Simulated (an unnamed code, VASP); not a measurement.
**One calculation of MgO, two programs**

The input INCAR:

```
SYSTEM = MgO
PREC     = Accurate       ! precision mode
ENCUT    = 840            ! plane-wave cutoff, eV
EDIFF    = 1E-6           ! SCF threshold, eV
ISMEAR   = 0              ! smearing method
SIGMA    = 0.1            ! smearing width, eV
LREAL    = .False.        ! projectors in reciprocal space
LASPH    = .True.         ! aspherical terms in the spheres
NELM     = 200            ! most SCF steps
ALGO     = Normal         ! electronic algorithm
ISIF     = 2              ! what is computed and relaxed
LWAVE    = .False.        ! write WAVECAR
LCHARG   = .False.        ! write CHGCAR
LDAU     = .True.         ! DFT+U
LDAUTYPE = 2            
LDAUL    = -1 1           ! shell
LDAUU    = 0 3.4          ! U, eV
LDAUJ    = 0 0          
LDAUPRINT= 1            
NBANDS   = 15             ! bands
GGA_COMPAT= .False.
```

File KPOINTS:

```
Automatic mesh
0
Gamma
  6 6 6
  0 0 0
```

POSCAR

```
MgO
1.0
    2.9380209034      0.0000000000      0.0000000000
   -1.4690104517      2.5444007392      0.0000000000
    0.0000000000      0.0000000000      2.6796800000
Mg O
1 1
Direct
    0.0000000000      0.0000000000      0.0000000000
    0.3333333333      0.6666666667      0.5000000000
```

Input for the unnamed code:

```yaml
crystal:
  lattice:
    - [2.9380209034, 0.0, 0.0]
    - [-1.4690104517, 2.5444007392, 0.0]
    - [0.0, 0.0, 2.67968]
  atoms:
    - { symbol: Mg, position: [0.0, 0.0, 0.0] }
    - { symbol: O, position: [0.3333333333, 0.6666666667, 0.5] }
basis:
  ecutwfc: 420
kpoints:
  mp_grid: { grid: [6, 6, 6] }
hamiltonian:
  xc: lda
  hubbard: { sites: [{ species: O, l: p, u_eff: 3.4 }] }
scf:
  occupations: { method: gaussian, width: 0.1 }
output:
  forces: true
  stress: true
  eigenvalues: true
```

Alike in both runs: task single point; functional LDA; k mesh 6 × 6 × 6; occupations gaussian, width 0.1 eV; no spin polarisation; Hubbard terms O p U = 3.4 eV.

|  | VASP | unnamed code |
| --- | --- | --- |
| version | VASP 6.6.1 | unnamed code |
| potentials or method | VASP PAW LDA potentials, release 64 (Mg_sv, O) | scalar-relativistic, plane waves, PAW |
| plane-wave cutoff (eV) | 840 | 420 |
| valence electrons in the cell | 16 | 16 |

|  | VASP | unnamed code | unnamed code less VASP |
| --- | --- | --- | --- |
| gap on the k mesh at the Fermi level (eV) | 3.11 | 4.06 | +0.954 |
| least direct gap on the mesh (eV) | 3.51 | 4.48 | +0.971 |
| pressure (GPa) | -10.5 | -13.2 | -2.70 |
| traceless stress, the component that is largest in VASP (GPa) | -1.03 | -1.69 | -0.666 |

LDA's correlation is that of Perdew and Zunger in VASP and of Perdew and Wang (1992) in the unnamed code. The programs project onto different local orbitals, so the same U acts differently, and such runs can settle in different states.

Cost of the runs:

- unnamed code: 4.3 s of wall time on 1 thread (processor not recorded), started by `dft run input.yaml --threads 1 --pin off --max-ram 1331MiB --backend cpu --events-out ev --progress --plain --runs-dir out`.

Each run was timed once on a shared host, so it is rough. A run may also have computed things that aren't shown. The unnamed code was a development build.
